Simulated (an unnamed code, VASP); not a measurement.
# Al in VASP and in the unnamed code

INCAR

```
SYSTEM = Al
PREC     = Accurate       ! precision mode
ENCUT    = 600            ! plane-wave cutoff, eV
EDIFF    = 1E-7           ! SCF threshold, eV
ISMEAR   = -1             ! smearing method
SIGMA    = 0.1            ! smearing width, eV
LREAL    = .FALSE.        ! projectors in reciprocal space
LASPH    = .TRUE.         ! aspherical terms in the spheres
NELM     = 100            ! most SCF steps
ALGO     = Normal         ! electronic algorithm
ISIF     = 3              ! what is computed and relaxed
LWAVE    = .FALSE.        ! write WAVECAR
LCHARG   = .FALSE.        ! write CHGCAR
IBRION   = 2              ! ionic algorithm
NSW      = 80             ! ionic steps
EDIFFG   = -0.01          ! ionic threshold
```

The input KPOINTS:

```
Automatic mesh
0
G
  13 13 7
  0 0 0
```

File POSCAR:

```
Al
1.0
    2.8634814820      0.0000000000      0.0000000000
   -1.4317407410      2.4798477067      0.0000000000
    0.0000000000      0.0000000000      4.6760652602
Al
2
Direct
    0.3333333333      0.6666666667      0.2500000000
    0.6666666667      0.3333333333      0.7500000000
```

Input for the unnamed code:

```yaml
crystal:
  lattice:
    - [2.863481482, 0.0, 0.0]
    - [-1.431740741, 2.4798477067, 0.0]
    - [0.0, 0.0, 4.6760652602]
  atoms:
    - { symbol: Al, position: [0.3333333333, 0.6666666667, 0.25] }
    - { symbol: Al, position: [0.6666666667, 0.3333333333, 0.75] }
hamiltonian:
  xc: lda
  pseudopotentials:
    kind: paw
    paw:
      Al: "pseudopotentials/Al.paw"
basis:
  ecutwfc: 420
  fft_grid_basis: typed
kpoints:
  mp_grid: { grid: [13, 13, 7], shift: [0, 0, 0] }
magnetization:
  spin_polarized: false
scf:
  occupations: { method: fermi_dirac, width: 0.1 }
relax:
  max_steps: 60
  f_tol: 0.01
  cell: {}
```

Alike in both runs: task relaxation of cell and atoms; functional LDA; k mesh 13 × 13 × 7; occupations fermi-dirac, width 0.1 eV; no spin polarisation.

|  | VASP | unnamed code |
| --- | --- | --- |
| version | VASP 6.6.1 | unnamed code |
| potentials or method | VASP PAW LDA potentials, release 64 (Al), cutoff 600 eV | plane waves (420 eV) with PAW, scalar-relativistic |
| valence electrons in the cell | 6 | 6 |

|  | VASP | unnamed code | unnamed code less VASP |
| --- | --- | --- | --- |
| relaxed volume (Å³/atom) | 15.94 | 15.93 | -0.016 |
| relaxed cell length with the largest relative difference (Å) | 4.575 | 4.573 | -0.0018 |

LDA's correlation is that of Perdew and Zunger in VASP and of Perdew and Wang (1992) in the unnamed code.

Run times:

|  | VASP | unnamed code |
| --- | --- | --- |
| wall time | not given | 2.4 s |
| run on | 1 core | 2 threads |
| processor | Intel Xeon 6975P-C | Arm Neoverse V2 |
| launch command | `mpirun -np 1 vasp_std > vasp.out` | not recorded |

Each run was timed once on a shared host, so it is rough. The unnamed code's time covers its whole relaxation, of 6 steps. The unnamed code was a development build.
